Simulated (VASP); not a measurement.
Input of a VASP 6.6.1 run:

Contents of INCAR:

```
SYSTEM = CuO
  PREC = Accurate
  ENCUT = 1340
  EDIFF = 1E-6
  ISMEAR = -1
  SIGMA = 0.05
  LREAL = .FALSE.
  LASPH = .TRUE.
  NELM = 120
  ALGO = Normal
  ISIF = 2
  LWAVE = .FALSE.
  LCHARG = .TRUE.
  GGA = PE
  LELF = .TRUE.
  LVHAR = .TRUE.
  NBANDS = 33
  GGA_COMPAT = .FALSE.
```

File KPOINTS:

```
Automatic mesh
0
G
  8 8 6
  0 0 0
```

The input POSCAR:

```
CuO
1.0
    3.1106712801      0.0000000000      0.0000000000
    0.0000000000      3.1106712801      0.0000000000
    0.0000000000      0.0000000000      4.5546168319
Cu O
2 2
Direct
    0.0000000000      0.0000000000      0.0000000000
    0.5000000000      0.5000000000      0.0000000000
    0.5000000000      0.0000000000      0.2670000000
    0.0000000000      0.5000000000      0.7330000000
```

Potentials or basis: VASP PAW PBE potentials, release 64 (Cu_sv_GW, O_h).

Command:

```bash
$ cat potpaw_PBE.64/Cu_sv_GW/POTCAR potpaw_PBE.64/O_h/POTCAR > POTCAR
$ mpirun -np 1 vasp_std > vasp.out
```

(1) Estimate the band gap on the k mesh.

(2) What does it give for the largest force?

(3) Estimate the pressure.

Results:

(1) zero (bands 25 and 26 overlap by 0.87 eV).

(2) 0.073 eV/Å.

(3) 29.5 GPa.

Caveat: the stress differs along the axes, from -1 to 45 GPa; semilocal functionals often make such compounds metallic where correlation or magnetic order opens a gap, which also shifts bond lengths.

Cost: the PBE single point behind this (4 atoms in its input) took 16 min of wall time on one MPI rank of Intel Xeon Platinum 8259CL (Skylake/Cascade Lake). The host was shared with other jobs.
